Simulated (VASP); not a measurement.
# SnTe (Fmm2) in VASP: notebook

The runs below take SnTe through single point, with LDA.

Everything below comes from runs of VASP 6.6.1. Logs are shortened: lines on timing, memory, paths and dates and some standing lists are left out, and cuts for length are marked.

**1. The cell of the first run**

The structure is orthorhombic, space group Fmm2 (No. 42). Conventional cell: a = 5.801 Å, b = 6.455 Å, c = 6.455 Å, α = 90.00°, β = 90.00°, γ = 90.00°. Within 3.8 Å of Sn (site symmetry mm2) lie 6 Te at 2.89 to 3.57 Å. Within 3.8 Å of Te (site symmetry mm2) lie 6 Sn at 2.89 to 3.57 Å.

**2. Single point, LDA (atoms displaced along a vibrational mode, the cell strained)**

Contents of INCAR:

```
  PREC = Accurate
  ENCUT = 520
  EDIFF = 1E-7
  ISMEAR = 0
  SIGMA = 0.03
  LREAL = False
  LASPH = True
  NELM = 80
  ALGO = Normal
  ISIF = 2
  LWAVE = False
  LCHARG = False
  GGA = CA
  NBANDS = 17
```

Contents of KPOINTS:

```
regular mesh
0
Gamma
  10 10 10
```

Contents of POSCAR:

```
SnTe
1.0
    0.0000000000      3.2277083381      2.9002596661
    3.2277083381      0.0000000000      2.9002596661
    3.2277083381      3.2277083381      0.0000000000
Sn Te
1 1
Direct
    0.0272561802     -0.0272561802     -0.0272561802
    0.4746427810      0.5253572190      0.5253572190
```

Potentials or basis: VASP PAW LDA potentials, release 64 (Sn_d, Te).

Run with:

```console
$ cat potpaw_LDA.64/Sn_d/POTCAR potpaw_LDA.64/Te/POTCAR > POTCAR
$ mpirun -np 1 vasp_std > vasp.out
```

OUTCAR:

```text
PREC = Accurate
   ENCUT = 520
   EDIFF = 1E-7
   ISMEAR = 0
   LREAL = False
   LASPH = True
   NELM = 80
   ISIF = 2
   GGA = CA

 ion  position               nearest neighbor table
   1  0.027  0.973  0.973-   2 2.89   2 2.92   2 2.92   2 3.25   2 3.25   2 3.57
   2  0.475  0.525  0.525-   1 2.89   1 2.92   1 2.92   1 3.25   1 3.25   1 3.57

  LATTYP: Found a body centered tetragonal cell.
 ALAT       =     4.5646689071
 C/A-ratio  =     1.2707426213

  Lattice vectors:

 A1 = (   0.0000000000,  -3.2277083381,  -2.9002596661)
 A2 = (   0.0000000000,   3.2277083381,  -2.9002596661)
 A3 = (   3.2277083381,   0.0000000000,   2.9002596661)

Analysis of symmetry for initial positions (statically):
=====================================================================
 Subroutine PRICEL returns:
 Original cell was already a primitive cell.

 Routine SETGRP: Setting up the symmetry group for a
 body centered tetragonal supercell.

 Subroutine GETGRP returns: Found  4 space group operations
 (whereof  4 operations were pure point group operations)
 out of a pool of 16 trial point group operations.

The static configuration has the point symmetry C_2v.

Analysis of symmetry for dynamics (positions and initial velocities):
=====================================================================
 Subroutine PRICEL returns:
 Original cell was already a primitive cell.

 Routine SETGRP: Setting up the symmetry group for a
 body centered tetragonal supercell.

 Subroutine GETGRP returns: Found  4 space group operations
 (whereof  4 operations were pure point group operations)
 out of a pool of 16 trial point group operations.

The dynamic configuration has the point symmetry C_2v.

 Subroutine INISYM returns: Found  4 space group operations
 (whereof  4 operations are pure point group operations),
 and found     1 'primitive' translations

----------------------------------------------------------------------------------------

                                     Primitive cell

  volume of cell :      60.4304

  direct lattice vectors                    reciprocal lattice vectors
     0.000000000  3.227708338  2.900259666    -0.154908668  0.154908668  0.172398357
     3.227708338  0.000000000  2.900259666     0.154908668 -0.154908668  0.172398357
     3.227708338  3.227708338  0.000000000     0.154908668  0.154908668 -0.172398357

  length of vectors
     4.339309536  4.339309536  4.564668907     0.278773357  0.278773357  0.278773357

  position of ions in fractional coordinates (direct lattice)
     0.027256180  0.972743820  0.972743820
     0.474642781  0.525357219  0.525357219

  ion indices of the primitive-cell ions
   primitive index   ion index
                 1           1
                 2           2

----------------------------------------------------------------------------------------

 KPOINTS: regular mesh

Automatic generation of k-mesh.
 Grid dimensions read from file:
 generate k-points for:   10   10   10

 Generating k-lattice:

  Cartesian coordinates                     Fractional coordinates (reciprocal lattice)
    -0.015490867  0.015490867  0.017239836     0.100000000 -0.000000000  0.000000000
     0.015490867 -0.015490867  0.017239836    -0.000000000  0.100000000  0.000000000
     0.015490867  0.015490867 -0.017239836     0.000000000  0.000000000  0.100000000

  Length of vectors
     0.027877336  0.027877336  0.027877336

  Shift w.r.t. Gamma in fractional coordinates (k-lattice)
     0.000000000  0.000000000  0.000000000

 Subroutine IBZKPT returns following result:
 ===========================================

 Found    171 irreducible k-points:

 Following reciprocal coordinates:
            Coordinates               Weight
  0.000000  0.000000  0.000000      1.000000
  0.100000 -0.000000  0.000000      8.000000
  0.200000 -0.000000  0.000000      8.000000
  0.300000  0.000000  0.000000      8.000000
  0.400000 -0.000000  0.000000      8.000000
  0.500000  0.000000  0.000000      4.000000
[... 16 lines left out ...]
  0.300000  0.300000  0.000000      2.000000
  0.400000  0.300000  0.000000      8.000000
 [... further k-points ...]
   k-points           NKPTS =    171   k-points in BZ     NKDIM =    171   number of bands    NBANDS=     17
   number of dos      NEDOS =    301   number of ions     NIONS =      2
   total plane-waves  NPLWV =  36864
   dimension x,y,z NGX =    32 NGY =   32 NGZ =   36
   dimension x,y,z NGXF=    64 NGYF=   64 NGZF=   72
   ions per type =               1   1
   NGX,Y,Z   is equivalent  to a cutoff of  12.26, 12.26, 13.11 a.u.
   NGXF,Y,Z  is equivalent  to a cutoff of  24.52, 24.52, 26.22 a.u.
 SYSTEM =  unknown system
   PREC   = accura    normal or accurate (medium, high low for compatibility)
   ISTART =      0    job   : 0-new  1-cont  2-samecut
   ICHARG =      2    charge: 1-file 2-atom 10-const
   ISPIN  =      1    spin polarized calculation?
   LNONCOLLINEAR =      F non collinear calculations
   LSORBIT =      F    spin-orbit coupling
   LASPH  =      T    aspherical Exc in radial PAW
   ENCUT  =  520.0 eV  38.22 Ry    6.18 a.u.   8.07  8.07  8.49*2*pi/ulx,y,z
   NELM   =     80;   NELMIN=  2; NELMDL= -5     # of ELM steps
   EDIFF  = 0.1E-06   stopping-criterion for ELM
   LREAL  =      F    real-space projection
   EDIFFG = 0.1E-05   stopping-criterion for IOM
   NSW    =      0    number of steps for IOM
   IBRION =     -1    ionic relax: 0-MD 1-quasi-New 2-CG
   NFREE  =      0    steps in history (QN), initial steepest desc. (CG)
   ISIF   =      2    stress and relaxation
   ISYM   =      2    0-nonsym 1-usesym 2-fastsym
   POTIM  = 0.5000    time-step for ionic-motion
   TEBEG  =    0.0;   TEEND  =   0.0 temperature during run
   PSTRESS=    0.0 pullay stress
   NELECT =      20.0000    total number of electrons
   NUPDOWN=      -1.0000    fix difference up-down
   EMIN   =  10.00;   EMAX   =-10.00  energy-range for DOS
   EFERMI =   0.00;   METHOD = LEGACY
   ISMEAR =     0;   SIGMA  =   0.03  broadening in eV -4-tet -1-fermi 0-gaus
   EFERMI_NEDOS =   21; number of points for ismear=-14 and -15
   IALGO  =     38    algorithm
   IMIX   =      4    mixing-type and parameters
     AMIX     =   0.40;   BMIX     =  1.00
     AMIX_MAG =   1.60;   BMIX_MAG =  1.00
  volume/ion in A,a.u.               =      30.22       203.90
  Fermi-wavevector in a.u.,A,eV,Ry     =   1.132400  2.139925 17.447141  1.282329
  Thomas-Fermi vector in A             =   2.269101
   LORBIT       =      0    0 simple, 1 ext, 2 COOP (PROOUT), +10 PAW based schemes
   GGA     = CA    functional components
   LHFCALC =     F    Hartree Fock is set to
   AEXX    =    0.0000 exact exchange contribution
   IVDW    =     0    specifies the selected vdW correction
   LEPSILON=     F    determine dielectric tensor
   LRPA    =     F    only Hartree local field effects (RPA)
 non-spin polarized calculation
 Gauss-broadening in eV      SIGMA  =   0.03
  energy-cutoff  :      520.00
  volume of cell :       60.43
 maximum number of plane-waves:      1648
   NGX = 17   NGY = 17   NGZ = 17

 number of electron      20.0000002 magnetization

 Free energy of the ion-electron system (eV)
  ---------------------------------------------------
  ext. energy  EPLUGINS =         0.00000000
  ---------------------------------------------------
  free energy    TOTEN  =        -8.58867922 eV

  energy without entropy =       -8.58857501  energy(sigma->0) =       -8.58862711

 E-fermi :   7.3580     XC(G=0):  -9.8614

 val. band max:        7.3390653196   @ k =   0.0000  -0.2000   0.2000
 cond. band min:       7.3865001200   @ k =  -0.4000   0.2000   0.1000
 fundamental gap:      0.0474348004
 Fermi energy:         7.3579884984

 k-point     1 :       0.0000    0.0000    0.0000
  band No.  band energies     occupation
      1     -14.5778      2.00000
      2     -14.5682      2.00000
      3     -14.5591      2.00000
      4     -14.5530      2.00000
      5     -14.5473      2.00000
      6      -6.0460      2.00000
[... 9 lines left out ...]
     16      13.4314      0.00000
     17      13.4888      0.00000

 k-point     2 :       0.1000   -0.0000    0.0000
  band No.  band energies     occupation
      1     -14.5779      2.00000
      2     -14.5690      2.00000
      3     -14.5589      2.00000
      4     -14.5523      2.00000
      5     -14.5466      2.00000
      6      -5.9574      2.00000
[... 9 lines left out ...]
     16      12.9354      0.00000
     17      14.1449      0.00000

 k-point     3 :       0.2000   -0.0000    0.0000
  band No.  band energies     occupation
      1     -14.5784      2.00000
      2     -14.5713      2.00000
      3     -14.5585      2.00000
      4     -14.5506      2.00000
      5     -14.5446      2.00000
      6      -5.7009      2.00000
[... 9 lines left out ...]
     16      12.9225      0.00000
     17      15.4590      0.00000

 k-point     4 :       0.3000    0.0000    0.0000
  band No.  band energies     occupation
      1     -14.5795      2.00000
      2     -14.5742      2.00000
      3     -14.5581      2.00000
      4     -14.5482      2.00000
      5     -14.5418      2.00000
      6      -5.3137      2.00000
[... 9 lines left out ...]
     16      13.7613      0.00000
     17      16.9606      0.00000
[... 343 lines left out ...]
      1     -14.5814      2.00000
      2     -14.5740      2.00000
      3     -14.5563      2.00000
      4     -14.5485      2.00000
      5     -14.5422      2.00000
      6      -5.2583      2.00000
[... 9 lines left out ...]
     16      15.5579      0.00000
     17      16.2654      0.00000

 k-point    23 :       0.3000    0.3000    0.0000
  band No.  band energies     occupation
      1     -14.5858      2.00000
      2     -14.5715      2.00000
      3     -14.5634      2.00000
      4     -14.5433      2.00000
      5     -14.5366      2.00000
      6      -4.8857      2.00000
[... 9 lines left out ...]
     16      14.9687      0.00000
     17      16.6045      0.00000

 k-point    24 :       0.4000    0.3000    0.0000
  band No.  band energies     occupation
      1     -14.5901      2.00000
      2     -14.5709      2.00000
      3     -14.5637      2.00000
      4     -14.5412      2.00000
      5     -14.5344      2.00000
      6      -4.5441      2.00000
[... 9 lines left out ...]
     16      15.7793      0.00000
     17      17.6419      0.00000

 [... further k-points ...]

------------------------ aborting loop because EDIFF is reached ----------------------------------------

  FORCE on cell =-STRESS in cart. coord.  units (eV):
  Direction    XX          YY          ZZ          XY          YZ          ZX
  --------------------------------------------------------------------------------------
  -------------------------------------------------------------------------------------
  Total       -0.0259576     -1.4253346      5.0895754      0.0000000      0.0000000      0.0000000
  in kB       -0.6882085    -37.7895713    134.9387523      0.0000000      0.0000000      0.0000000
  external PRESSURE =      32.1536575 kB  Pullay stress =       0.0000000 kB

 VOLUME and BASIS-vectors are now :
 -----------------------------------------------------------------------------
  energy-cutoff  :      520.00
  volume of cell :       60.43
      direct lattice vectors                 reciprocal lattice vectors
     0.000000000  3.227708338  2.900259666    -0.154908668  0.154908668  0.172398357
     3.227708338  0.000000000  2.900259666     0.154908668 -0.154908668  0.172398357
     3.227708338  3.227708338  0.000000000     0.154908668  0.154908668 -0.172398357

 POSITION                                       TOTAL-FORCE (eV/Angst)
 -----------------------------------------------------------------------------------
      6.27947      3.22771      2.90026         0.275767      0.000000      0.000000
      3.39140      3.22771      2.90026        -0.275767      0.000000      0.000000
 -----------------------------------------------------------------------------------
    total drift:                               -0.000937      0.000028      0.000000

  FREE ENERGIE OF THE ION-ELECTRON SYSTEM (eV)
  ---------------------------------------------------
  free  energy   TOTEN  =        -8.5886792184 eV

  energy  without entropy=       -8.5885750060  energy(sigma->0) =       -8.58862711
```

Run time: 70 s. Hardware: 1 thread of Intel Xeon 6975P-C (Granite Rapids), shared host; peak memory 0.3 GiB.

Results:

```yaml
Free_energy: -8.5887 eV
Pressure: 3.2 GPa
Largest_force: 0.276 eV/Å
Band_gap_on_the_k_mesh: 0.05 eV (least direct gap 0.25 eV)
```

Forces on the atoms (eV/Å):
```
Sn   0.276  0.000  0.000
Te  -0.276  0.000  0.000
```

Stress tensor (GPa, compression positive):
```
-0.07  0.00  0.00
 0.00 -3.78  0.00
 0.00  0.00 13.49
```

Caveat: the cell differs from its parent crystal (atoms displaced along a vibrational mode, the cell strained); the stress differs along the axes, from -4 to 13 GPa; semilocal functionals underestimate gaps, and a narrow one can read as zero; spin-orbit coupling is left out, which moves the levels of the heavy elements.

[end of part 1 of 2]
